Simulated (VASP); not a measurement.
# Sn (Pm-3m) in VASP: notebook

The runs below take Sn through single point, with PBE.

All numbers are computed with VASP 6.6.1; they aren't measurements. Logs are shortened: lines on timing, memory, paths and dates and some standing lists are left out, and cuts for length are marked.

**1. The cell of the first run**

It takes space group Pm-3m (No. 221, cubic). Conventional cell: a = 3.025 Å, b = 3.025 Å, c = 3.025 Å, α = 90.00°, β = 90.00°, γ = 90.00°. Within 4.0 Å of Sn (site symmetry m-3m) lie 6 Sn at 3.02 Å.

**2. Single point, PBE (volume scaled by 0.9405)**

Contents of INCAR:

```
ALGO = Normal
EDIFF = 1E-7
ENCUT = 520
GGA = PE
ISIF = 2
ISMEAR = -1
LASPH = True
LCHARG = True
LELF = True
LREAL = False
LVHAR = True
LWAVE = False
NBANDS = 13
NELM = 60
PREC = Accurate
SIGMA = 0.03
```

Contents of KPOINTS:

```
k-points
0
Gamma
  14 14 14
```

Contents of POSCAR:

```
Sn
1.0
    3.0249104331      0.0000000000      0.0000000000
    0.0000000000      3.0249104331      0.0000000000
    0.0000000000      0.0000000000      3.0249104331
Sn
1
Direct
    0.0000000000      0.0000000000      0.0000000000
```

Potentials or basis: VASP PAW PBE potentials, release 64 (Sn_d).

Started as:

```
> cat potpaw_PBE.64/Sn_d/POTCAR > POTCAR
> mpirun -np 1 vasp_std > vasp.out
```

OUTCAR:

```text
EDIFF = 1E-7
   ENCUT = 520
   GGA = PE
   ISIF = 2
   ISMEAR = -1
   LASPH = True
   LREAL = False
   NELM = 60
   PREC = Accurate

 ion  position               nearest neighbor table
   1  0.000  0.000  0.000-

  LATTYP: Found a simple cubic cell.
 ALAT       =     3.0249104331

  Lattice vectors:

 A1 = (   3.0249104331,   0.0000000000,   0.0000000000)
 A2 = (   0.0000000000,   3.0249104331,   0.0000000000)
 A3 = (   0.0000000000,   0.0000000000,   3.0249104331)

Analysis of symmetry for initial positions (statically):
=====================================================================
 Subroutine PRICEL returns:
 Original cell was already a primitive cell.

 Routine SETGRP: Setting up the symmetry group for a
 simple cubic supercell.

 Subroutine GETGRP returns: Found 48 space group operations
 (whereof 48 operations were pure point group operations)
 out of a pool of 48 trial point group operations.

The static configuration has the point symmetry O_h .

Analysis of symmetry for dynamics (positions and initial velocities):
=====================================================================
 Subroutine PRICEL returns:
 Original cell was already a primitive cell.

 Routine SETGRP: Setting up the symmetry group for a
 simple cubic supercell.

 Subroutine GETGRP returns: Found 48 space group operations
 (whereof 48 operations were pure point group operations)
 out of a pool of 48 trial point group operations.

The dynamic configuration has the point symmetry O_h .

 Subroutine INISYM returns: Found 48 space group operations
 (whereof 48 operations are pure point group operations),
 and found     1 'primitive' translations

----------------------------------------------------------------------------------------

                                     Primitive cell

  volume of cell :      27.6782

  direct lattice vectors                    reciprocal lattice vectors
     3.024910433  0.000000000  0.000000000     0.330588301  0.000000000  0.000000000
     0.000000000  3.024910433  0.000000000     0.000000000  0.330588301  0.000000000
     0.000000000  0.000000000  3.024910433     0.000000000  0.000000000  0.330588301

  length of vectors
     3.024910433  3.024910433  3.024910433     0.330588301  0.330588301  0.330588301

  position of ions in fractional coordinates (direct lattice)
     0.000000000  0.000000000  0.000000000

  ion indices of the primitive-cell ions
   primitive index   ion index
                 1           1

----------------------------------------------------------------------------------------

 KPOINTS: k-points

Automatic generation of k-mesh.
 Grid dimensions read from file:
 generate k-points for:   14   14   14

 Generating k-lattice:

  Cartesian coordinates                     Fractional coordinates (reciprocal lattice)
     0.023613450  0.000000000  0.000000000     0.071428571  0.000000000  0.000000000
     0.000000000  0.023613450  0.000000000     0.000000000  0.071428571  0.000000000
     0.000000000  0.000000000  0.023613450     0.000000000  0.000000000  0.071428571

  Length of vectors
     0.023613450  0.023613450  0.023613450

  Shift w.r.t. Gamma in fractional coordinates (k-lattice)
     0.000000000  0.000000000  0.000000000

 Subroutine IBZKPT returns following result:
 ===========================================

 Found    120 irreducible k-points:

 Following reciprocal coordinates:
            Coordinates               Weight
  0.000000  0.000000  0.000000      1.000000
  0.071429  0.000000  0.000000      6.000000
  0.142857  0.000000  0.000000      6.000000
  0.214286  0.000000  0.000000      6.000000
  0.285714  0.000000  0.000000      6.000000
  0.357143  0.000000  0.000000      6.000000
[... 16 lines left out ...]
  0.285714  0.214286  0.000000     24.000000
  0.357143  0.214286  0.000000     24.000000
 [... further k-points ...]
   k-points           NKPTS =    120   k-points in BZ     NKDIM =    120   number of bands    NBANDS=     13
   number of dos      NEDOS =    301   number of ions     NIONS =      1
   total plane-waves  NPLWV =  13824
   dimension x,y,z NGX =    24 NGY =   24 NGZ =   24
   dimension x,y,z NGXF=    48 NGYF=   48 NGZF=   48
   ions per type =               1
   NGX,Y,Z   is equivalent  to a cutoff of  13.19, 13.19, 13.19 a.u.
   NGXF,Y,Z  is equivalent  to a cutoff of  26.38, 26.38, 26.38 a.u.
 SYSTEM =  unknown system
   PREC   = accura    normal or accurate (medium, high low for compatibility)
   ISTART =      0    job   : 0-new  1-cont  2-samecut
   ICHARG =      2    charge: 1-file 2-atom 10-const
   ISPIN  =      1    spin polarized calculation?
   LNONCOLLINEAR =      F non collinear calculations
   LSORBIT =      F    spin-orbit coupling
   LASPH  =      T    aspherical Exc in radial PAW
   ENCUT  =  520.0 eV  38.22 Ry    6.18 a.u.   5.62  5.62  5.62*2*pi/ulx,y,z
   NELM   =     60;   NELMIN=  2; NELMDL= -5     # of ELM steps
   EDIFF  = 0.1E-06   stopping-criterion for ELM
   LREAL  =      F    real-space projection
   EDIFFG = 0.1E-05   stopping-criterion for IOM
   NSW    =      0    number of steps for IOM
   IBRION =     -1    ionic relax: 0-MD 1-quasi-New 2-CG
   NFREE  =      0    steps in history (QN), initial steepest desc. (CG)
   ISIF   =      2    stress and relaxation
   ISYM   =      2    0-nonsym 1-usesym 2-fastsym
   POTIM  = 0.5000    time-step for ionic-motion
   TEBEG  =    0.0;   TEEND  =   0.0 temperature during run
   PSTRESS=    0.0 pullay stress
   NELECT =      14.0000    total number of electrons
   NUPDOWN=      -1.0000    fix difference up-down
   EMIN   =  10.00;   EMAX   =-10.00  energy-range for DOS
   EFERMI =   0.00;   METHOD = LEGACY
   ISMEAR =    -1;   SIGMA  =   0.03  broadening in eV -4-tet -1-fermi 0-gaus
   EFERMI_NEDOS =   21; number of points for ismear=-14 and -15
   IALGO  =     38    algorithm
   IMIX   =      4    mixing-type and parameters
     AMIX     =   0.40;   BMIX     =  1.00
     AMIX_MAG =   1.60;   BMIX_MAG =  1.00
  volume/ion in A,a.u.               =      27.68       186.78
  Fermi-wavevector in a.u.,A,eV,Ry     =   1.304383  2.464926 23.149142  1.701414
  Thomas-Fermi vector in A             =   2.435322
   LORBIT       =      0    0 simple, 1 ext, 2 COOP (PROOUT), +10 PAW based schemes
   GGA     = PE    functional components
   LHFCALC =     F    Hartree Fock is set to
   AEXX    =    0.0000 exact exchange contribution
   IVDW    =     0    specifies the selected vdW correction
   LEPSILON=     F    determine dielectric tensor
   LRPA    =     F    only Hartree local field effects (RPA)
 non-spin polarized calculation
  energy-cutoff  :      520.00
  volume of cell :       27.68
 maximum number of plane-waves:       768
 NGX is ok and might be reduce to    24
   NGX = 11   NGY = 11   NGZ = 11

 number of electron      14.0000012 magnetization

 Free energy of the ion-electron system (eV)
  ---------------------------------------------------
  ext. energy  EPLUGINS =         0.00000000
  ---------------------------------------------------
  free energy    TOTEN  =        -3.75917889 eV

  energy without entropy =       -3.75745802  energy(sigma->0) =       -3.75831846

 E-fermi :   7.5867     XC(G=0): -10.1662

 val. band max:        7.5796352291   @ k =   0.5000   0.3571   0.0714
 cond. band min:       7.5915084058   @ k =   0.4286   0.3571   0.1429
 fundamental gap:      0.0118731767
 Fermi energy:         7.5866918449

 k-point     1 :       0.0000    0.0000    0.0000
  band No.  band energies     occupation
      1     -14.0056      2.00000
      2     -14.0056      2.00000
      3     -13.5708      2.00000
      4     -13.5708      2.00000
      5     -13.5708      2.00000
      6      -3.3779      2.00000
      7      13.1537      0.00000
      8      13.1537      0.00000
      9      13.1537      0.00000
     10      16.4739      0.00000
     11      16.4739      0.00000
     12      17.9745      0.00000
     13      27.9647      0.00000

 k-point     2 :       0.0714    0.0000    0.0000
  band No.  band energies     occupation
      1     -14.0045      2.00000
      2     -13.9887      2.00000
      3     -13.5765      2.00000
      4     -13.5765      2.00000
      5     -13.5703      2.00000
      6      -3.2932      2.00000
      7      12.0264      0.00000
      8      13.2456      0.00000
      9      13.2456      0.00000
     10      16.5353      0.00000
     11      17.1498      0.00000
     12      18.6078      0.00000
     13      27.2393      0.00000

 k-point     3 :       0.1429    0.0000    0.0000
  band No.  band energies     occupation
      1     -14.0015      2.00000
      2     -13.9414      2.00000
      3     -13.5924      2.00000
      4     -13.5924      2.00000
      5     -13.5690      2.00000
      6      -3.0394      2.00000
      7      10.1049      0.00000
      8      13.5158      0.00000
      9      13.5158      0.00000
     10      16.7199      0.00000
     11      17.5798      0.00000
     12      20.6399      0.00000
     13      25.8353      0.00000
[... 305 lines left out ...]
 k-point    23 :       0.2857    0.2143    0.0000
  band No.  band energies     occupation
      1     -13.9138      2.00000
      2     -13.7277      2.00000
      3     -13.6959      2.00000
      4     -13.6360      2.00000
      5     -13.6085      2.00000
      6      -1.2818      2.00000
      7       7.0429      2.00000
      8       9.5242      0.00000
      9      15.3216      0.00000
     10      17.4515      0.00000
     11      18.5925      0.00000
     12      23.6020      0.00000
     13      24.5852      0.00000

 k-point    24 :       0.3571    0.2143    0.0000
  band No.  band energies     occupation
      1     -13.9046      2.00000
      2     -13.7221      2.00000
      3     -13.6614      2.00000
      4     -13.6583      2.00000
      5     -13.6063      2.00000
      6      -0.5704      2.00000
      7       5.4449      2.00000
      8      10.1417      0.00000
      9      15.9509      0.00000
     10      16.1359      0.00000
     11      19.0734      0.00000
     12      22.6456      0.00000
     13      23.2739      0.00000

 [... further k-points ...]

------------------------ aborting loop because EDIFF is reached ----------------------------------------

  FORCE on cell =-STRESS in cart. coord.  units (eV):
  Direction    XX          YY          ZZ          XY          YZ          ZX
  --------------------------------------------------------------------------------------
  -------------------------------------------------------------------------------------
  Total        0.5598452      0.5598452      0.5598452     -0.0000000     -0.0000000      0.0000000
  in kB       32.4071591     32.4071591     32.4071591     -0.0000000     -0.0000000      0.0000000
  external PRESSURE =      32.4071591 kB  Pullay stress =       0.0000000 kB

 VOLUME and BASIS-vectors are now :
 -----------------------------------------------------------------------------
  energy-cutoff  :      520.00
  volume of cell :       27.68
      direct lattice vectors                 reciprocal lattice vectors
     3.024910433  0.000000000  0.000000000     0.330588301  0.000000000  0.000000000
     0.000000000  3.024910433  0.000000000     0.000000000  0.330588301  0.000000000
     0.000000000  0.000000000  3.024910433     0.000000000  0.000000000  0.330588301

 POSITION                                       TOTAL-FORCE (eV/Angst)
 -----------------------------------------------------------------------------------
      0.00000      0.00000      0.00000         0.000000      0.000000      0.000000
 -----------------------------------------------------------------------------------
    total drift:                                0.000000     -0.000000      0.000000

  FREE ENERGIE OF THE ION-ELECTRON SYSTEM (eV)
  ---------------------------------------------------
  free  energy   TOTEN  =        -3.7591788911 eV

  energy  without entropy=       -3.7574580225  energy(sigma->0) =       -3.75831846
```

It took 10 s on 1 thread of Intel Xeon 6975P-C (Granite Rapids), shared host; peak memory 0.16 GiB.

What came out:

```yaml
Free_energy: -3.7592 eV
Pressure: 3.2 GPa
Band_gap_on_the_k_mesh: zero (band 7 reaches 13.15 eV, above the bottom of band 8 at 5.38 eV)
```

Caveat: the cell differs from its parent crystal (volume scaled by 0.9405); spin-orbit coupling is left out, which moves the levels of the heavy elements.

**3. Single point, PBE (volume scaled by 0.98)**

Contents of INCAR:

```
  PREC = Accurate
  ENCUT = 520
  EDIFF = 1E-7
  ISMEAR = -1
  SIGMA = 0.03
  LREAL = F
  LASPH = T
  NELM = 60
  ALGO = Normal
  ISIF = 2
  LWAVE = F
  LCHARG = F
  GGA = PE
  NBANDS = 13
```

Contents of KPOINTS:

```
Automatic mesh
0
Gamma
  14 14 14
```

Contents of POSCAR:

```
Sn
1.0
    3.0666787117      0.0000000000      0.0000000000
    0.0000000000      3.0666787117      0.0000000000
    0.0000000000      0.0000000000      3.0666787117
Sn
1
Direct
    0.0000000000      0.0000000000      0.0000000000
```

Potentials or basis: VASP PAW PBE potentials, release 64 (Sn_d).

Started as:

```
> cat potpaw_PBE.64/Sn_d/POTCAR > POTCAR
> mpirun -np 1 vasp_std > vasp.out
```

It took 9.9 s on 1 thread of Intel Xeon 6975P-C (Granite Rapids), shared host; peak memory 0.16 GiB.

Results (log left out):

* Free energy: -3.7744 eV
* Pressure: 0.9 GPa
* Band gap on the k mesh: zero (band 7 reaches 12.51 eV, above the bottom of band 8 at 5.01 eV)

Levels at points of the mesh, in eV from the Fermi level:
```csv
k point,band 5,band 6,band 7,band 8,band 9,band 10
"(0.00, 0.00, 0.00)",-21.14,-10.67,5.41,5.41,5.41,8.72
"(0.50, 0.00, 0.00)",-21.13,-7.64,-4.50,7.97,7.97,11.58
"(0.50, 0.50, 0.00)",-21.02,-4.42,-2.08,-2.08,2.93,10.75
"(0.50, 0.50, 0.50)",-21.01,-0.70,0.25,0.25,0.25,5.94
```

Caveat: the cell differs from its parent crystal (volume scaled by 0.98); spin-orbit coupling is left out, which moves the levels of the heavy elements.

**4. Single point, PBE**

This run uses another cell than the first one, of 28.84 Å³/atom, 1.042 times its volume.

Contents of INCAR:

```
PREC = Accurate ; ENCUT = 520
EDIFF = 1E-7 ; ISMEAR = -1
SIGMA = 0.03 ; LREAL = False
LASPH = True ; NELM = 100
ALGO = Normal ; ISIF = 2
LWAVE = False ; LCHARG = False
GGA = PE ; NBANDS = 13
```

Contents of KPOINTS:

```
Automatic mesh
0
Gamma
  14 14 14
  0.5 0.5 0.5
```

POSCAR is that of step 3.

Started as:

```
> cat potpaw_PBE.64/Sn_d/POTCAR > POTCAR
> mpirun -np 1 vasp_std > vasp.out
```

Run time: 8.5 s. Hardware: 1 thread of Intel Xeon 6975P-C (Granite Rapids), shared host; peak memory 0.15 GiB.

Results (log left out):

| Item | Value |
| --- | --- |
| Free energy | -3.7669 eV |
| Pressure | 1.0 GPa |
| Band gap on the k mesh | zero (band 7 reaches 12.18 eV, above the bottom of band 8 at 5.23 eV) |

Levels at points of the mesh, in eV from the Fermi level:
```csv
k point,band 5,band 6,band 7,band 8,band 9,band 10
"(0.04, 0.04, 0.04)",-21.24,-10.70,5.00,5.00,5.11,9.05
```

Caveat: spin-orbit coupling is left out, which moves the levels of the heavy elements.

**5. Single point, PBE**

This run uses another cell than the first one, of 29.43 Å³/atom, 1.063 times its volume.

Contents of INCAR:

```
SYSTEM = Sn
PREC = Accurate
ENCUT = 520
EDIFF = 1E-6
ISMEAR = -1
SIGMA = 0.03
LREAL = .FALSE.
LASPH = .TRUE.
NELM = 80
ALGO = Normal
ISIF = 2
LWAVE = .FALSE.
LCHARG = .FALSE.
GGA = PE
NBANDS = 13
```

Contents of KPOINTS:

```
Automatic mesh
0
G
  14 14 14
  0 0 0
```

Contents of POSCAR:

```
Sn
1.0
    3.0874001424      0.0000000000      0.0000000000
    0.0000000000      3.0874001424      0.0000000000
    0.0000000000      0.0000000000      3.0874001424
Sn
1
Direct
    0.0000000000      0.0000000000      0.0000000000
```

Started as:

```
> cat potpaw_PBE.64/Sn_d/POTCAR > POTCAR
> mpirun -np 1 vasp_std > vasp.out
```

It took 8.3 s on 1 thread of Intel Xeon 6975P-C (Granite Rapids), shared host; peak memory 0.16 GiB.

The run converged. Its results:

| Quantity | Value |
| --- | --- |
| Free energy | -3.7762 eV |
| Pressure | 0.0 GPa |
| Band gap on the k mesh | zero (band 7 reaches 12.19 eV, above the bottom of band 8 at 4.84 eV) |

Levels at points of the mesh, in eV from the Fermi level:
| k point | band 3 | band 4 | band 5 | band 6 | band 7 | band 8 | band 9 | band 10 | band 11 | band 12 |
| --- | --- | --- | --- | --- | --- | --- | --- | --- | --- | --- |
| (0.00, 0.00, 0.00) | -21.14 | -21.14 | -21.14 | -10.53 | 5.33 | 5.33 | 5.33 | 8.65 | 8.65 | 9.91 |
| (0.50, 0.00, 0.00) | -21.23 | -21.21 | -21.13 | -7.59 | -4.39 | 7.82 | 7.82 | 11.44 | 11.62 | 12.02 |
| (0.50, 0.50, 0.00) | -21.22 | -21.22 | -21.02 | -4.46 | -2.02 | -2.02 | 2.97 | 10.50 | 14.16 | 14.16 |
| (0.50, 0.50, 0.50) | -21.34 | -21.01 | -21.01 | -0.86 | 0.25 | 0.25 | 0.25 | 5.92 | 5.92 | 5.92 |

Caveat: spin-orbit coupling is left out, which moves the levels of the heavy elements.

**6. Single point, PBE**

This run uses another cell than the first one, of 29.43 Å³/atom, 1.063 times its volume.

Contents of INCAR:

```
SYSTEM = Sn
PREC     = Accurate       ! precision mode
ENCUT    = 520            ! plane-wave cutoff, eV
EDIFF    = 1E-6           ! SCF threshold, eV
ISMEAR   = -1             ! smearing method
SIGMA    = 0.03           ! smearing width, eV
LREAL    = .FALSE.        ! projectors in reciprocal space
LASPH    = .TRUE.         ! aspherical terms in the spheres
NELM     = 80             ! most SCF steps
ALGO     = Normal         ! electronic algorithm
ISIF     = 2              ! what is computed and relaxed
LWAVE    = .FALSE.        ! write WAVECAR
LCHARG   = .FALSE.        ! write CHGCAR
GGA      = PE             ! functional
NBANDS   = 13             ! bands
```

KPOINTS is that of step 5.

Contents of POSCAR:

```
Sn
1.0
    3.0874051573      0.0000000000      0.0000000000
    0.0000000000      3.0874051573      0.0000000000
    0.0000000000      0.0000000000      3.0874051573
Sn
1
Direct
    0.0000000000      0.0000000000      0.0000000000
```

Potentials or basis: VASP PAW PBE potentials, release 64 (Sn_d).

Started as:

```
> cat potpaw_PBE.64/Sn_d/POTCAR > POTCAR
> mpirun -np 1 vasp_std > vasp.out
```

Wall time 8.4 s (1 thread of Intel Xeon 6975P-C (Granite Rapids), shared host); peak memory 0.16 GiB.

It converged, with:

```
Free energy            : -3.7762 eV
Pressure               : 0.0 GPa
Band gap on the k mesh : zero (band 7 reaches 12.19 eV, above the bottom of band 8 at 4.84 eV)
```

Levels at points of the mesh, in eV from the Fermi level:
| k point | band 5 | band 6 | band 7 | band 8 | band 9 | band 10 |
| --- | --- | --- | --- | --- | --- | --- |
| (0.00, 0.00, 0.00) | -21.14 | -10.53 | 5.33 | 5.33 | 5.33 | 8.65 |
| (0.50, 0.00, 0.00) | -21.13 | -7.59 | -4.39 | 7.82 | 7.82 | 11.44 |
| (0.50, 0.50, 0.00) | -21.02 | -4.46 | -2.02 | -2.02 | 2.97 | 10.50 |
| (0.50, 0.50, 0.50) | -21.01 | -0.86 | 0.25 | 0.25 | 0.25 | 5.92 |

Caveat: spin-orbit coupling is left out, which moves the levels of the heavy elements.

**7. The runs side by side**

```csv
cell,k mesh,gap on the mesh (eV),pressure (GPa)
"a = 3.025 Å, 1 atom",14 × 14 × 14,none,3.2
"a = 3.067 Å, 1 atom",14 × 14 × 14,none,0.9
"a = 3.067 Å, 1 atom","14 × 14 × 14, shifted",none,1.0
"a = 3.087 Å, 1 atom",14 × 14 × 14,none,0.0
```

Alike in all rows: task single point; level PBE; potentials or basis VASP PAW PBE potentials, release 64 (Sn_d); no spin polarisation; cutoff (eV) 520; smearing fermi-dirac 0.03 eV.

Caveats: spin-orbit coupling is left out, which moves the levels of the heavy elements.

Absolute energies hang on the potentials; compare differences alone.
